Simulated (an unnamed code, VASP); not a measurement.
# One calculation of AgBr, two programs

```
Ag Br
1.0
     4.05900    0.00000    0.00000
    -2.02950    3.51520    0.00000
     0.00000    0.00000    9.94249
Ag Br
3 3
Direct
  0.00000 0.00000 0.00000
  0.33333 0.66667 0.33333
  0.66667 0.33333 0.66667
  0.66667 0.33333 0.16667
  0.00000 0.00000 0.50000
  0.33333 0.66667 0.83333
```

Alike in both runs: task relaxation of cell and atoms; functional PBE; k mesh 12 × 12 × 4; occupations gaussian, width 0.02 eV; no spin polarisation.

```csv
,VASP,unnamed code
version,VASP 6.6.1,unnamed code
potentials or method,"VASP PAW PBE potentials, release 64 (Ag, Br)","scalar-relativistic, plane waves, PAW"
plane-wave cutoff (eV),500,420
valence electrons in the cell,54,78
```

```csv
,VASP,unnamed code,unnamed code less VASP
"gap on the k mesh at the Fermi level, each at its own relaxed structure (eV)",0.69,0.69,+0.001
relaxed volume (Å³/atom),24.89,24.91,+0.022
```

VASP's potentials hold 54 valence electrons a cell and the unnamed code's 78, so a difference there can come from the potentials and not from the codes.

How long it took:

|  | VASP | unnamed code |
| --- | --- | --- |
| wall time | not given | 230 s |
| run on | 1 core | 1 thread |
| processor | virtual AMD Turin | AMD EPYC 7571 |
| launch command | `mpirun -np 1 vasp_std > vasp.out` | `dft run input.yaml --threads 1 --pin off --max-ram 2560MiB --backend cpu --events-out ev --progress --plain --runs-dir out` |

Each time is that of a single run on a host shared with other jobs, which can slow it. The unnamed code's time covers its whole relaxation, of 5 steps. The unnamed code was a development build.
